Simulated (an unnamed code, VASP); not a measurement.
## Si3N4: VASP beside the unnamed code

INCAR

```
SYSTEM = Si3N4
  PREC = Accurate
  ENCUT = 520
  EDIFF = 1E-8
  ISMEAR = -1
  SIGMA = 0.02
  LREAL = .False.
  LASPH = .True.
  NELM = 100
  ALGO = Normal
  ISIF = 2
  LWAVE = .False.
  LCHARG = .False.
  LEFG = .True.
  NBANDS = 45
```

The input KPOINTS:

```
Automatic mesh
0
Gamma
  4 4 10
  0 0 0
```

Contents of POSCAR:

```
Si3N4
1.0
    7.6045444358      0.0000000000      0.0000000000
   -3.8022722179      6.5857286656      0.0000000000
    0.0000000000      0.0000000000      2.9051990800
Si N
6 8
Direct
    0.2310824300      0.8249461500      0.7500000000
    0.4061362800      0.2310824300      0.2500000000
    0.8249461500      0.5938637200      0.2500000000
    0.1750538500      0.4061362800      0.7500000000
    0.5938637200      0.7689175700      0.7500000000
    0.7689175700      0.1750538500      0.2500000000
    0.3333333333      0.6666666667      0.7500000000
    0.6666666667      0.3333333333      0.2500000000
    0.9691944900      0.6698534000      0.7500000000
    0.2993410900      0.9691944900      0.2500000000
    0.6698534000      0.7006589100      0.2500000000
    0.3301466000      0.2993410900      0.7500000000
    0.0308055100      0.3301466000      0.2500000000
    0.7006589100      0.0308055100      0.7500000000
```

Input for the unnamed code:

```yaml
crystal:
  lattice:
    - [7.6045444358, 0.0, 0.0]
    - [-3.8022722179, 6.5857286656, 0.0]
    - [0.0, 0.0, 2.90519908]
  atoms:
    - { symbol: Si, position: [0.23108243, 0.82494615, 0.75] }
    - { symbol: Si, position: [0.40613628, 0.23108243, 0.25] }
    - { symbol: Si, position: [0.82494615, 0.59386372, 0.25] }
    - { symbol: Si, position: [0.17505385, 0.40613628, 0.75] }
    - { symbol: Si, position: [0.59386372, 0.76891757, 0.75] }
    - { symbol: Si, position: [0.76891757, 0.17505385, 0.25] }
    - { symbol: "N", position: [0.3333333333, 0.6666666667, 0.75] }
    - { symbol: "N", position: [0.6666666667, 0.3333333333, 0.25] }
    - { symbol: "N", position: [0.96919449, 0.6698534, 0.75] }
    - { symbol: "N", position: [0.29934109, 0.96919449, 0.25] }
    - { symbol: "N", position: [0.6698534, 0.70065891, 0.25] }
    - { symbol: "N", position: [0.3301466, 0.29934109, 0.75] }
    - { symbol: "N", position: [0.03080551, 0.3301466, 0.25] }
    - { symbol: "N", position: [0.70065891, 0.03080551, 0.75] }
kpoints:
  mp_grid: { grid: [4, 4, 10] }
scf:
  occupations: { method: fermi_dirac, width: 0.02 }
hamiltonian:
  xc: lda
  pseudopotentials: { kind: paw, frozen_core: stored }
output:
  forces: true
  stress: true
  populations: true
  efg: { quadrupole_moments_barn: { "N": 0.02044 } }
```

Alike in both runs: task electric field gradients; functional LDA; k mesh 4 × 4 × 10; occupations fermi-dirac, width 0.02 eV; no spin polarisation.

|  | VASP | unnamed code |
| --- | --- | --- |
| version | VASP 6.6.1 | unnamed code |
| potentials or method | VASP PAW LDA potentials, release 64 (Si, N) | plane-wave PAW, scalar-relativistic |
| plane-wave cutoff (eV) | 520 | 420 |
| valence electrons in the cell | 64 | 64 |

```tsv
	VASP	unnamed code	unnamed code less VASP
gap on the k mesh at the Fermi level (eV)	4.15	4.18	+0.028
pressure (GPa)	-2.7	-2.5	+0.24
traceless stress, the component that is largest in VASP (GPa)	-0.31	-0.27	+0.045
rms of the force components (eV/Å)	0.014	0.016	+0.0014
size of Vzz on the site where it differs most (V/Å²)	44.0	48.9	+4.87
```

LDA's correlation is that of Perdew and Zunger in VASP and of Perdew and Wang (1992) in the unnamed code. Atom by atom the forces differ by 0.002 eV/Å (rms over components).

How long it took:

|  | VASP | unnamed code |
| --- | --- | --- |
| wall time | not given | 13 s |
| run on | 1 core | 1 thread |
| processor | Intel Xeon 6975P-C | Intel Xeon Platinum 8175M (Skylake/Cascade Lake) |
| launch command | `mpirun -np 1 vasp_std > vasp.out` | `dft run input.yaml --threads 1 --pin off --max-ram 3072MiB --backend cpu --events-out ev --progress --plain --runs-dir out` |

Each run was timed once on a shared host, so it is rough. A run may also have computed things that aren't shown. The unnamed code was a development build. These times show the scale of the cost.
